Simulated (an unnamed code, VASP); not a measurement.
# Two plane-wave programs on CaSe

```
Ca Se
1.0
     0.00000    2.95600    2.95600
     2.95600    0.00000    2.95600
     2.95600    2.95600    0.00000
Ca Se
1 1
Direct
  0.50000 0.50000 0.50000
  0.00000 0.00000 0.00000
```

Alike in both runs: task single point; functional PBE-based screened hybrid with a share of 0.5 of exact exchange and HFSCREEN = 0.20787; k mesh 4 × 4 × 4; occupations gaussian, width 0.05 eV; no spin polarisation.

```csv
,VASP,unnamed code
version,VASP 6.6.1,unnamed code
potentials or method,"VASP PAW PBE potentials, release 64 (Ca_sv, Se)","scalar-relativistic, plane waves, PAW"
plane-wave cutoff (eV),520,420
valence electrons in the cell,16,26
```

```csv
,VASP,unnamed code,unnamed code less VASP
gap on the k mesh at the Fermi level (eV),3.99,3.96,-0.037
least direct gap on the mesh (eV),5.13,5.10,-0.027
pressure (GPa),0.4,0.5,+0.06
```

VASP's potentials were made for PBE, not for PBE-based screened hybrid. VASP's potentials hold 16 valence electrons a cell and the unnamed code's 26, so a difference there can come from the potentials and not from the codes. The unnamed code's warnings: stress exchange threshold loose, stress scf threshold loose.

The k mesh is coarse, so the values compare programs but aren't converged.

Run times:

|  | VASP | unnamed code |
| --- | --- | --- |
| wall time | not given | 5.2 s |
| run on | 1 core | 4 threads |
| processor | Intel Xeon Platinum 8259CL (Skylake/Cascade Lake) | Arm Neoverse V2 |
| launch command | `mpirun -np 1 vasp_std > vasp.out` | `dft run input.yaml --threads 4 --pin off --max-ram 8192MiB --backend cpu --events-out ev --progress --plain --runs-dir out` |

Each time is that of a single run on a shared host, so it is rough. A time includes anything else that the run computed. The unnamed code was a development build.
